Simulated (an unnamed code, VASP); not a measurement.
## Si2Sn5: VASP beside the unnamed code

```xyz
7
Lattice="8.5432 0.0000 0.0000 -4.2716 7.3986 0.0000 0.0000 0.0000 4.3489" Properties=species:S:1:pos:R:3 pbc="T T T"
Si    0.0000    0.0000    2.1745
Si    0.0000    0.0000    0.0000
Sn    5.8551    0.0000    0.0000
Sn   -2.9275    5.0706    0.0000
Sn    1.3441    2.3280    0.0000
Sn    0.0000    4.9324    0.0000
Sn    4.2716    2.4662    0.0000
```

Alike in both runs: functional PBE; k mesh 3 × 3 × 3; occupations gaussian, width 0.2 eV; no spin polarisation.

The unnamed code relaxed the structure, and its values are those at the end. VASP's run is a single point on that final structure, the one shown.

|  | VASP | unnamed code |
| --- | --- | --- |
| version | VASP 6.6.1 | unnamed code |
| potentials or method | VASP PAW PBE potentials, release 64 (Si, Sn_d) | scalar-relativistic, plane waves, PAW |
| plane-wave cutoff (eV) | 520 | 420 |
| valence electrons in the cell | 78 | 78 |

|  | VASP | unnamed code | unnamed code less VASP |
| --- | --- | --- | --- |
| gap on the k mesh at the Fermi level (eV) | none | none | - |
| pressure (GPa) | 0.0 | 0.0 | +0.05 |

A gap of «none» marks a metal or a gap that the smearing closes. The functional is the same, so the differences come from potentials, cutoffs and numerics.

The k mesh is coarse, so the values compare programs but aren't converged.

Run times:

|  | VASP | unnamed code |
| --- | --- | --- |
| wall time | not given | 104 s |
| run on | 1 core | 1 thread |
| processor | Intel Xeon Platinum 8488C (Sapphire Rapids) | Intel Xeon Platinum 8259CL (Skylake/Cascade Lake) |
| launch command | `mpirun -np 1 vasp_std > vasp.out` | `dft run input.yaml --threads 1 --pin off --max-ram 2560MiB --backend cpu --events-out ev --progress --plain --runs-dir out` |

Each time is that of a single run on a host shared with other jobs, which can slow it. The unnamed code's time covers its whole relaxation, of 16 steps. The unnamed code was a development build. These times show the scale of the cost.
